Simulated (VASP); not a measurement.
A run of VASP 6.6.1 is set up as follows.

Contents of INCAR:

```
PREC = Accurate ; ENCUT = 520
EDIFF = 1E-6 ; ISMEAR = 0
SIGMA = 0.05 ; LREAL = Auto
LASPH = True ; NELM = 80
ALGO = Normal ; ISIF = 2
LWAVE = False ; LCHARG = True
GGA = PE ; LELF = True
LVHAR = True ; NBANDS = 118
```

KPOINTS

```
Automatic mesh
0
Gamma
  3 3 3
```

The input POSCAR:

```
Nb16H
1.0
    6.6000000000      0.0000000000      0.0000000000
    0.0000000000      6.6000000000      0.0000000000
    0.0000000000      0.0000000000      6.6000000000
Nb H
16 1
Direct
    0.0002845455     -0.0017915152      0.0005072727
    0.5072990909     -0.0066462121      0.0005084848
   -0.0016033333      0.5010162121      0.0004909091
   -0.0007293939      0.0013581818      0.5005124242
    0.2483996970      0.2563362121      0.2597631818
    0.5004536364      0.4996036364      0.0004951515
    0.4999154545     -0.0000362121      0.5005116667
    0.7494290909      0.2478650000      0.2504730303
   -0.0030343939      0.5026578788      0.5004992424
    0.2500530303      0.7502254545      0.2509772727
    0.2483960606      0.2563369697      0.7412546970
    0.4985821212      0.5011850000      0.5004990909
    0.7506525758      0.7472142424      0.2499577273
    0.7494216667      0.2478719697      0.7505354545
    0.2500506061      0.7502350000      0.7500328788
    0.7506469697      0.7472181818      0.7510374242
    0.2672057576      0.1478456061      0.0005253030
```

Potentials or basis: VASP PAW PBE potentials, release 64 (Nb_sv, H).

Command:

```console
$ cat potpaw_PBE.64/Nb_sv/POTCAR potpaw_PBE.64/H/POTCAR > POTCAR
$ mpirun -np 1 vasp_std > vasp.out
```

(1) Predict the band gap on the k mesh.

(2) What does it give for the largest force?

(3) Estimate the pressure.

Answers

(1) zero (an odd number of electrons rules out a gap without spin polarisation).

(2) 0.449 eV/Å.

(3) 2.2 GPa.

The PBE single point behind this (17 atoms in its input) needed 26 min of wall time on one MPI rank of Intel Xeon 8481C. The host was shared with other jobs, which can slow a run.
